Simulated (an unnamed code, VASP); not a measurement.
One calculation of ScAlN2, two programs

```
Sc Al N
1.0
     1.53350    0.88537    4.96406
    -1.53350    0.88537    4.96406
     0.00000   -1.77073    4.96406
Sc Al N
1 1 2
Direct
  0.00000 0.00000 0.00000
  0.50000 0.50000 0.50000
  0.24331 0.24331 0.24331
  0.75669 0.75669 0.75669
```

Alike in both runs: task single point; functional r2SCAN; k mesh 8 × 8 × 8; no spin polarisation.

```csv
,VASP,unnamed code
version,VASP 6.6.1,unnamed code
potentials or method,"VASP PAW PBE potentials, release 64 (Sc_sv, Al, N_h)","plane waves, PAW"
plane-wave cutoff (eV),1460,500
occupations,"gaussian, width 0.01 eV",fixed
valence electrons in the cell,24,24
```

|  | VASP | unnamed code | unnamed code less VASP |
| --- | --- | --- | --- |
| gap on the k mesh at the Fermi level (eV) | 1.22 | 1.22 | -0.001 |
| pressure (GPa) | -6.0 | -6.7 | -0.71 |
| traceless stress, the component that is largest in VASP (GPa) | 0.11 | -0.03 | -0.138 |
| rms of the force components (eV/Å) | 0.023 | 0.022 | -0.0004 |

VASP's potentials were made for PBE, not for r2SCAN. Atom by atom the forces differ by 0.045 eV/Å (rms over components).

Time and hardware:

|  | VASP | unnamed code |
| --- | --- | --- |
| wall time | not given | 3.8 s |
| run on | 1 core | 2 threads |
| processor | Intel Xeon Platinum 8488C (Sapphire Rapids) | Arm Neoverse V1 |
| launch command | `mpirun -np 1 vasp_std > vasp.out` | `dft run input.yaml --threads 2 --pin off --max-ram 2764MiB --backend cpu --events-out ev --progress --plain --runs-dir out` |

Each time is that of a single run on a host shared with other jobs, which can slow it. A time includes anything else that the run computed. The unnamed code was a development build.
